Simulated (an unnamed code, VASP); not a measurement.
## CaZr2N3: VASP beside the unnamed code

```
CELL_PARAMETERS angstrom
3.00676 1.73595 3.47158
-3.00676 1.73595 3.47158
0.00000 -3.47191 3.47158
ATOMIC_POSITIONS crystal
Ca 0.00000 0.00000 0.00000
Zr 0.72806 0.72806 0.72806
Zr 0.27194 0.27194 0.27194
N 0.50000 0.00000 0.00000
N 0.00000 0.50000 0.00000
N 0.00000 0.00000 0.50000
```

Change from the starting cell: species swapped into the Ce2AlFe3 type (R-3m, No. 166).

Alike in both runs: functional PBE; k mesh 12 × 12 × 12; occupations gaussian, width 0.1 eV; no spin polarisation.

The unnamed code relaxed the structure, and its values are those at the end. VASP's run is a single point on that final structure, the one shown.

|  | VASP | unnamed code |
| --- | --- | --- |
| version | VASP 6.6.1 | unnamed code |
| potentials or method | VASP PAW PBE potentials, release 64 (Ca_sv, Zr_sv, N) | scalar-relativistic, plane waves, PAW |
| plane-wave cutoff (eV) | 520 | 420 |
| valence electrons in the cell | 49 | 49 |

|  | VASP | unnamed code | unnamed code less VASP |
| --- | --- | --- | --- |
| gap on the k mesh at the Fermi level (eV) | none | none | - |
| pressure (GPa) | 0.2 | 0.0 | -0.23 |
| rms of the force components (eV/Å) | 0.011 | 0.003 | -0.0081 |

A gap of «none» marks a metal or a gap that the smearing closes. With one functional, cell and mesh, what is left measures potentials, basis and numerics.

Time and hardware:

- unnamed code: 102 s of wall time on 1 thread of an AMD EPYC 7R43 (Zen 3), started by `dft run input.yaml --threads 1 --pin off --max-ram 2560MiB --backend cpu --events-out ev --progress --plain --runs-dir out`.

Each time is that of a single run on a host shared with other jobs, which can slow it. The unnamed code's time covers its whole relaxation, of 3 steps. The unnamed code was a development build.
